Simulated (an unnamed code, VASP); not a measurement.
GeSe2: VASP beside the unnamed code

```
Ge Se
1.0
     3.39800    0.00000    0.00000
    -1.69900    2.94275    0.00000
     0.00000    0.00000   32.00000
Ge Se
1 2
Direct
  0.00000 0.00000 0.50000
  0.33333 0.66667 0.54580
  0.66667 0.33333 0.45420
```

Alike in both runs: task single point; functional PBE; dispersion D3(BJ); k mesh 15 × 15 × 1; occupations gaussian, width 0.1 eV; no spin polarisation.

|  | VASP | unnamed code |
| --- | --- | --- |
| version | VASP 6.6.1 | unnamed code |
| potentials or method | VASP PAW PBE potentials, release 64 (Ge_d, Se) | scalar-relativistic, plane waves, PAW |
| plane-wave cutoff (eV) | 410 | 420 |
| valence electrons in the cell | 26 | 46 |

The unnamed code gave:

```
gap on the k mesh at the Fermi level (eV) : none
rms of the force components (eV/Å)        : 0.672
```

Question: What did VASP give for the same quantities?

Answer: gap on the k mesh at the Fermi level (eV): none; rms of the force components (eV/Å): 0.687.

Atom by atom the forces differ by 0.015 eV/Å (rms over components). A gap of «none» marks a metal or a gap that the smearing closes. VASP's potentials hold 26 valence electrons a cell and the unnamed code's 46, so a difference there can come from the potentials and not from the codes.

Run times:

|  | VASP | unnamed code |
| --- | --- | --- |
| wall time | not given | 26 s |
| run on | 1 core | 1 thread |
| processor | Intel Xeon 8481C | Arm Neoverse N1 |
| launch command | `mpirun -np 1 vasp_std > vasp.out` | `dft run input.yaml --threads 1 --pin off --max-ram 3072MiB --backend cpu --events-out ev --progress --plain --runs-dir out` |

Each time is that of a single run on a shared host, so it is rough. A time includes anything else that the run computed. The unnamed code was a development build. These times show the scale of the cost.
